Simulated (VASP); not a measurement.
# Mg3Sb2 (P-3m1) in VASP: relaxation of cell and atoms with PBE

Aim: the relaxation of cell and atoms of Mg3Sb2 with PBE.

All numbers are computed with VASP 6.6.1; they aren't measurements. Logs are shortened: lines on timing, memory, paths and dates and some standing lists are left out, and cuts for length are marked.

## 1. The cell of the first run

It takes space group P-3m1 (No. 164, trigonal). Conventional cell: a = 4.582 Å, b = 4.582 Å, c = 7.244 Å, α = 90.00°, β = 90.00°, γ = 120.00°. Within 3.8 Å of Mg (site symmetry 3m) lie 4 Sb at 2.82 to 2.86 Å and 6 Mg at 3.25 to 3.77 Å. Within 4.1 Å of Mg (site symmetry -3m) lie 6 Sb at 3.15 Å and 6 Mg at 3.77 Å. Sb (site symmetry 3m) has 7 Mg at 2.82 to 3.15 Å within 3.7 Å.

## 2. Relaxation of cell and atoms, PBE

Input file INCAR:

```
PREC     = Accurate       # precision mode
ENCUT    = 600            # plane-wave cutoff, eV
EDIFF    = 1E-7           # SCF threshold, eV
ISMEAR   = 0              # smearing method
SIGMA    = 0.01           # smearing width, eV
LREAL    = False          # projectors in reciprocal space
LASPH    = True           # aspherical terms in the spheres
NELM     = 120            # most SCF steps
ALGO     = Normal         # electronic algorithm
ISIF     = 3              # what is computed and relaxed
LWAVE    = False          # write WAVECAR
LCHARG   = False          # write CHGCAR
GGA      = PE             # functional
IBRION   = 2              # ionic algorithm
NSW      = 100            # ionic steps
EDIFFG   = -0.005         # ionic threshold
GGA_COMPAT= False        
NELMIN   = 4
```

Input file KPOINTS:

```
regular mesh
0
Gamma
  12 12 6
```

Input file POSCAR:

```
Mg3Sb2
1.0
    4.5820006928      0.0000000000      0.0000000000
   -2.2910003464      3.9681290001      0.0000000000
    0.0000000000      0.0000000000      7.2440000000
Mg Sb
3 2
Direct
    0.3333333333      0.6666666667      0.6300000000
    0.6666666667      0.3333333333      0.3700000000
    0.0000000000      0.0000000000      0.0000000000
    0.3333333333      0.6666666667      0.2350000000
    0.6666666667      0.3333333333      0.7650000000
```

Potentials or basis: VASP PAW PBE potentials, release 64 (Mg, Sb).

On the command line:

```sh
$ cat potpaw_PBE.64/Mg/POTCAR potpaw_PBE.64/Sb/POTCAR > POTCAR
$ mpirun -np 1 vasp_std > vasp.out
```

OUTCAR:

```text
PREC = Accurate
   ENCUT = 600
   EDIFF = 1E-7
   ISMEAR = 0
   LREAL = False
   LASPH = True
   NELM = 120
   ISIF = 3
   GGA = PE
   IBRION = 2
   NSW = 100
   EDIFFG = -0.005
   NELMIN = 4

 ion  position               nearest neighbor table
   1  0.333  0.667  0.630-   5 2.82   5 2.82   5 2.82   4 2.86   2 3.25   2 3.25   2 3.25
   2  0.667  0.333  0.370-   4 2.82   4 2.82   4 2.82   5 2.86   1 3.25   1 3.25   1 3.25
   3  0.000  0.000  0.000-   4 3.15   5 3.15   4 3.15   5 3.15   5 3.15   4 3.15
   4  0.333  0.667  0.235-   2 2.82   2 2.82   2 2.82   1 2.86   3 3.15   3 3.15   3 3.15
   5  0.667  0.333  0.765-   1 2.82   1 2.82   1 2.82   2 2.86   3 3.15   3 3.15   3 3.15

  LATTYP: Found a hexagonal cell.
 ALAT       =     4.5820006928
 C/A-ratio  =     1.5809687701

  Lattice vectors:

 A1 = (   4.5820006928,   0.0000000000,   0.0000000000)
 A2 = (  -2.2910003464,   3.9681290001,   0.0000000000)
 A3 = (   0.0000000000,   0.0000000000,   7.2440000000)

Analysis of symmetry for initial positions (statically):
=====================================================================
 Subroutine PRICEL returns:
 Original cell was already a primitive cell.

 Routine SETGRP: Setting up the symmetry group for a
 hexagonal supercell.

 Subroutine GETGRP returns: Found 12 space group operations
 (whereof 12 operations were pure point group operations)
 out of a pool of 24 trial point group operations.

The static configuration has the point symmetry D_3d.

Analysis of symmetry for dynamics (positions and initial velocities):
=====================================================================
 Subroutine PRICEL returns:
 Original cell was already a primitive cell.

 Routine SETGRP: Setting up the symmetry group for a
 hexagonal supercell.

 Subroutine GETGRP returns: Found 12 space group operations
 (whereof 12 operations were pure point group operations)
 out of a pool of 24 trial point group operations.

The dynamic configuration has the point symmetry D_3d.

 Subroutine INISYM returns: Found 12 space group operations
 (whereof 12 operations are pure point group operations),
 and found     1 'primitive' translations

----------------------------------------------------------------------------------------

                                     Primitive cell

  volume of cell :     131.7102

  direct lattice vectors                    reciprocal lattice vectors
     4.582000693  0.000000000  0.000000000     0.218245275  0.126003968  0.000000000
    -2.291000346  3.968129000  0.000000000     0.000000000  0.252007936  0.000000000
     0.000000000  0.000000000  7.244000000     0.000000000  0.000000000  0.138045279

  length of vectors
     4.582000693  4.582000693  7.244000000     0.252007936  0.252007936  0.138045279

  position of ions in fractional coordinates (direct lattice)
     0.333333333  0.666666667  0.630000000
     0.666666667  0.333333333  0.370000000
     0.000000000  0.000000000  0.000000000
     0.333333333  0.666666667  0.235000000
     0.666666667  0.333333333  0.765000000

  ion indices of the primitive-cell ions
   primitive index   ion index
                 1           1
                 2           2
                 3           3
                 4           4
                 5           5

----------------------------------------------------------------------------------------

 KPOINTS: regular mesh

Automatic generation of k-mesh.
 Grid dimensions read from file:
 generate k-points for:   12   12    6

 Generating k-lattice:

  Cartesian coordinates                     Fractional coordinates (reciprocal lattice)
     0.018187106  0.010500331  0.000000000     0.083333333  0.000000000  0.000000000
     0.000000000  0.021000661  0.000000000     0.000000000  0.083333333  0.000000000
     0.000000000  0.000000000  0.023007546     0.000000000  0.000000000  0.166666667

  Length of vectors
     0.021000661  0.021000661  0.023007546

  Shift w.r.t. Gamma in fractional coordinates (k-lattice)
     0.000000000  0.000000000  0.000000000

 Subroutine IBZKPT returns following result:
 ===========================================

 Found    100 irreducible k-points:

 Following reciprocal coordinates:
            Coordinates               Weight
  0.000000  0.000000  0.000000      1.000000
  0.083333  0.000000  0.000000      6.000000
  0.166667  0.000000  0.000000      6.000000
  0.250000  0.000000  0.000000      6.000000
  0.333333  0.000000  0.000000      6.000000
  0.416667 -0.000000  0.000000      6.000000
[... 16 lines left out ...]
  0.166667  0.000000  0.166667      6.000000
  0.000000  0.166667  0.166667      6.000000
 [... further k-points ...]
   k-points           NKPTS =    100   k-points in BZ     NKDIM =    100   number of bands    NBANDS=     12
   number of dos      NEDOS =    301   number of ions     NIONS =      5
   total plane-waves  NPLWV =  96000
   dimension x,y,z NGX =    40 NGY =   40 NGZ =   60
   dimension x,y,z NGXF=    80 NGYF=   80 NGZF=  120
   ions per type =               3   2
   NGX,Y,Z   is equivalent  to a cutoff of  14.51, 14.51, 13.77 a.u.
   NGXF,Y,Z  is equivalent  to a cutoff of  29.03, 29.03, 27.54 a.u.
 SYSTEM =  unknown system
   PREC   = accura    normal or accurate (medium, high low for compatibility)
   ISTART =      0    job   : 0-new  1-cont  2-samecut
   ICHARG =      2    charge: 1-file 2-atom 10-const
   ISPIN  =      1    spin polarized calculation?
   LNONCOLLINEAR =      F non collinear calculations
   LSORBIT =      F    spin-orbit coupling
   LASPH  =      T    aspherical Exc in radial PAW
   ENCUT  =  600.0 eV  44.10 Ry    6.64 a.u.   9.15  9.15 14.47*2*pi/ulx,y,z
   NELM   =    120;   NELMIN=  4; NELMDL= -5     # of ELM steps
   EDIFF  = 0.1E-06   stopping-criterion for ELM
   LREAL  =      F    real-space projection
   EDIFFG = -.5E-02   stopping-criterion for IOM
   NSW    =    100    number of steps for IOM
   IBRION =      2    ionic relax: 0-MD 1-quasi-New 2-CG
   NFREE  =      1    steps in history (QN), initial steepest desc. (CG)
   ISIF   =      3    stress and relaxation
   ISYM   =      2    0-nonsym 1-usesym 2-fastsym
   POTIM  = 0.5000    time-step for ionic-motion
   TEBEG  =    0.0;   TEEND  =   0.0 temperature during run
   PSTRESS=    0.0 pullay stress
   NELECT =      16.0000    total number of electrons
   NUPDOWN=      -1.0000    fix difference up-down
   EMIN   =  10.00;   EMAX   =-10.00  energy-range for DOS
   EFERMI =   0.00;   METHOD = LEGACY
   ISMEAR =     0;   SIGMA  =   0.01  broadening in eV -4-tet -1-fermi 0-gaus
   EFERMI_NEDOS =   21; number of points for ismear=-14 and -15
   IALGO  =     38    algorithm
   IMIX   =      4    mixing-type and parameters
     AMIX     =   0.40;   BMIX     =  1.00
     AMIX_MAG =   1.60;   BMIX_MAG =  1.00
  volume/ion in A,a.u.               =      26.34       177.76
  Fermi-wavevector in a.u.,A,eV,Ry     =   0.810790  1.532171  8.944203  0.657380
  Thomas-Fermi vector in A             =   1.920030
   LORBIT       =      0    0 simple, 1 ext, 2 COOP (PROOUT), +10 PAW based schemes
   GGA     = PE    functional components
   LHFCALC =     F    Hartree Fock is set to
   AEXX    =    0.0000 exact exchange contribution
   IVDW    =     0    specifies the selected vdW correction
   LEPSILON=     F    determine dielectric tensor
   LRPA    =     F    only Hartree local field effects (RPA)
 conjugate gradient relaxation of ions
 non-spin polarized calculation
 Gauss-broadening in eV      SIGMA  =   0.01
  energy-cutoff  :      600.00
  volume of cell :      131.71
 maximum number of plane-waves:      4432
 NGX is ok and might be reduce to    40

--------------------------------------- Ionic step        1  -------------------------------------------

 number of electron      16.0000000 magnetization

 Free energy of the ion-electron system (eV)
  ---------------------------------------------------
  ext. energy  EPLUGINS =         0.00000000
  ---------------------------------------------------
  free energy    TOTEN  =       -14.60874958 eV

  energy without entropy =      -14.60874958  energy(sigma->0) =      -14.60874958

------------------------ aborting loop because EDIFF is reached ----------------------------------------

  FORCE on cell =-STRESS in cart. coord.  units (eV):
  Direction    XX          YY          ZZ          XY          YZ          ZX
  --------------------------------------------------------------------------------------
  -------------------------------------------------------------------------------------
  Total        0.5739339      0.5739339      1.2122835      0.0000000     -0.0000000      0.0000000
  in kB        6.9815699      6.9815699     14.7467191      0.0000000     -0.0000000      0.0000000
  external PRESSURE =       9.5699530 kB  Pullay stress =       0.0000000 kB
[... 297 lines left out ...]
  energy  without entropy=      -14.6482043887  energy(sigma->0) =      -14.64820439

--------------------------------------- Ionic step        9  -------------------------------------------

 number of electron      16.0000000 magnetization

 Free energy of the ion-electron system (eV)
  ---------------------------------------------------
  ext. energy  EPLUGINS =         0.00000000
  ---------------------------------------------------
  free energy    TOTEN  =       -14.64825171 eV

  energy without entropy =      -14.64825171  energy(sigma->0) =      -14.64825171

 E-fermi :   4.3879     XC(G=0):  -8.7365

 val. band max:        4.3509223876   @ k =   0.0000   0.0000   0.0000
 cond. band min:       4.4272315106   @ k =   0.0000   0.4167   0.3333
 fundamental gap:      0.0763091230
 Fermi energy:         4.3879442894

 k-point     1 :       0.0000    0.0000    0.0000
  band No.  band energies     occupation
      1      -5.8846      2.00000
      2      -4.6658      2.00000
      3      -0.5180      2.00000
      4       3.2703      2.00000
      5       3.2703      2.00000
      6       3.9617      2.00000
      7       3.9617      2.00000
      8       4.3509      2.00000
      9       5.3611      0.00000
     10       5.5334      0.00000
     11       7.3832      0.00000
     12       7.3832      0.00000
[... 331 lines left out ...]
 k-point    24 :       0.0000    0.1667    0.1667
  band No.  band energies     occupation
      1      -5.6454      2.00000
      2      -4.6671      2.00000
      3      -0.0822      2.00000
      4       1.9626      2.00000
      5       2.5114      2.00000
      6       2.8981      2.00000
      7       3.7802      2.00000
      8       3.8439      2.00000
      9       5.7140      0.00000
     10       6.5411      0.00000
     11       7.5918      0.00000
     12       7.8249      0.00000

 [... further k-points ...]

------------------------ aborting loop because EDIFF is reached ----------------------------------------

  FORCE on cell =-STRESS in cart. coord.  units (eV):
  Direction    XX          YY          ZZ          XY          YZ          ZX
  --------------------------------------------------------------------------------------
  -------------------------------------------------------------------------------------
  Total        0.0160131      0.0160131      0.0107835     -0.0000000      0.0000000      0.0000000
  in kB        0.1928546      0.1928546      0.1298721     -0.0000000      0.0000000      0.0000000
  external PRESSURE =       0.1718604 kB  Pullay stress =       0.0000000 kB
[... 20 lines left out ...]
  FREE ENERGIE OF THE ION-ELECTRON SYSTEM (eV)
  ---------------------------------------------------
  free  energy   TOTEN  =       -14.6482517080 eV

  energy  without entropy=      -14.6482517080  energy(sigma->0) =      -14.64825171

 reached required accuracy - stopping structural energy minimisation
```

Run time: 24 min. Hardware: 1 thread of AMD EPYC 9755, shared host; peak memory 0.43 GiB.

Results:

| Property | Result |
| --- | --- |
| Free energy | -14.6483 eV |
| Relaxed volume | 26.61 Å³/atom |
| Relaxed cell | a = 4.595 Å, b = 4.595 Å, c = 7.274 Å, α = 90.00°, β = 90.00°, γ = 120.00° |
| Space group after relaxing (to 0.1 Å) | P-3m1 (No. 164) |
| Energy gained by relaxing | 7.9 meV/atom |
| Ionic steps | 9 |
| Pressure after relaxing | 0.0 GPa |
| Largest force after relaxing | 0.005 eV/Å |
| Band gap on the k mesh | 0.08 eV (least direct gap 1.01 eV) |

Forces in eV/Å, atoms in the order of the input:
```
Mg   0.000  0.000 -0.005
Mg   0.000  0.000  0.005
Mg   0.000  0.000  0.000
Sb   0.000  0.000  0.003
Sb   0.000  0.000 -0.003
```

Step by step:
| step | energy change (eV) | largest force (eV/Å) | pressure (GPa) | volume (Å³) |
| --- | --- | --- | --- | --- |
| 1 | 0.0000 | 0.4969 | 0.96 | 131.71 |
| 2 | -0.0268 | 0.2429 | -0.25 | 134.73 |
| 3 | -0.0276 | 0.1921 | -0.50 | 135.41 |
| 4 | -0.0349 | 0.1243 | -0.24 | 134.31 |
| 5 | -0.0381 | 0.0349 | 0.12 | 132.90 |
| 6 | -0.0394 | 0.0136 | 0.01 | 133.09 |
| 7 | -0.0395 | 0.0132 | -0.04 | 133.17 |
| 8 | -0.0395 | 0.0121 | -0.03 | 133.17 |
| 9 | -0.0395 | 0.0047 | 0.02 | 133.03 |

Final structure:
```
Mg Sb
1.0
     4.59541    0.00000    0.00000
    -2.29770    3.97974    0.00000
     0.00000    0.00000    7.27405
Mg Sb
3 2
Direct
  0.33333 0.66667 0.63210
  0.66667 0.33333 0.36790
  0.00000 0.00000 0.00000
  0.33333 0.66667 0.22534
  0.66667 0.33333 0.77466
```

Caveat: semilocal functionals underestimate gaps, and a narrow one can read as zero; spin-orbit coupling is left out, which moves the levels of the heavy elements. PBE usually gives volumes a little too large and moduli too small.
